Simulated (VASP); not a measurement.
The system is HPbNO4.

```
H Pb N O
1.0
     3.85707    0.00178   -0.03658
     0.17353    4.33436   -0.01647
     0.75803    0.83873    5.87662
H Pb N O
1 1 1 4
Direct
  0.61511 0.89559 0.19844
  0.64597 0.44651 0.91685
  0.71474 0.23810 0.50058
  0.16958 0.47007 0.77768
  0.62919 0.97045 0.49845
  0.56424 0.92583 0.03849
  0.78022 0.42250 0.31951
```

Base run:

| Property | Result |
| --- | --- |
| Program | VASP 6.6.1 |
| Functional | PBEsol |
| Potentials or basis | VASP PAW PBE potentials, release 64 (H, Pb_d, N, O) |
| Cutoff | 520 eV |
| k mesh | 7 × 6 × 5 |
| Occupations | fermi-dirac, width 0.05 eV |
| Spin | no spin polarisation |

Its results: band gap on the k mesh 0.36 eV (least direct gap 0.58 eV); pressure -2.4 GPa; largest force 0.364 eV/Å.

The run is repeated on the same cell with these changes: functional from PBEsol to PBE; cutoff from 520 eV to 600 eV; k mesh from 7 × 6 × 5 to 5 × 4 × 3. What comes out?

Band gap on the k mesh 0.56 eV (least direct gap 0.93 eV); pressure 0.5 GPa; largest force 0.606 eV/Å.

Several settings changed at once.

Caveats: the standard files for N, O and F lose accuracy on very short bonds; spin-orbit coupling is left out, which moves the levels of the heavy elements; the PAW data sets were made with another functional, which shifts forces and pressure a little (at least some runs).

A k mesh can miss the band edges.

Wall time of the runs with 7 atoms in the input: PBE single point, 64 s on one MPI rank of Intel Xeon 6975P-C (Granite Rapids); PBEsol single point, 2.9 min on one MPI rank of AMD EPYC 9R45 (Zen 5). Launch command: `mpirun -np 1 vasp_std > vasp.out`. The times give a sense of scale, and aren't a controlled comparison. The hosts were shared with other jobs, which can slow a run.
